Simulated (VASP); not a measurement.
GaMo, 2 atoms in the cell. It takes space group P-6m2 (No. 187, hexagonal). The conventional cell has a = 3.109 Å, b = 3.109 Å, c = 5.039 Å, α = 90.00°, β = 90.00°, γ = 120.00°. Within 4.1 Å of Ga (site symmetry -6m2) lie 6 Mo at 3.09 Å and 6 Ga at 3.11 Å. Mo (site symmetry -6m2) has 6 Ga at 3.09 Å and 6 Mo at 3.11 Å within 4.1 Å. The cell was generated, and may not be a known phase.

| Quantity | Value |
| --- | --- |
| Program | VASP 6.6.1 |
| Task | relaxation of cell and atoms |
| Functional | PBE |
| Potentials or basis | VASP PAW PBE potentials, release 64 (Ga_d, Mo_sv) |
| Cutoff | 600 eV |
| k mesh | 7 × 7 × 4 |
| Occupations | gaussian, width 0.2 eV |
| Spin | no spin polarisation |
| Dipole correction | no |
| Further INCAR settings | ALGO = Normal; EDIFF = 1e-07; IBRION = 2; EDIFFG = -0.08; NSW = 36; ISIF = 3 |

Potentials or basis: VASP PAW PBE potentials, release 64 (Ga_d, Mo_sv).

Launch:

```console
$ cat potpaw_PBE.64/Ga_d/POTCAR potpaw_PBE.64/Mo_sv/POTCAR > POTCAR
$ mpirun -np 1 vasp_std > vasp.out
```

Hardware: 1 thread of Intel Xeon 8481C, on a shared host.

Problem. Estimate the wall time of this run.

Solution. Wall time 60 s on 1 thread of Intel Xeon 8481C, with other jobs on the host, peak memory 0.2 GiB. Counts: scf iterations 87, k points 24, ion steps 9.
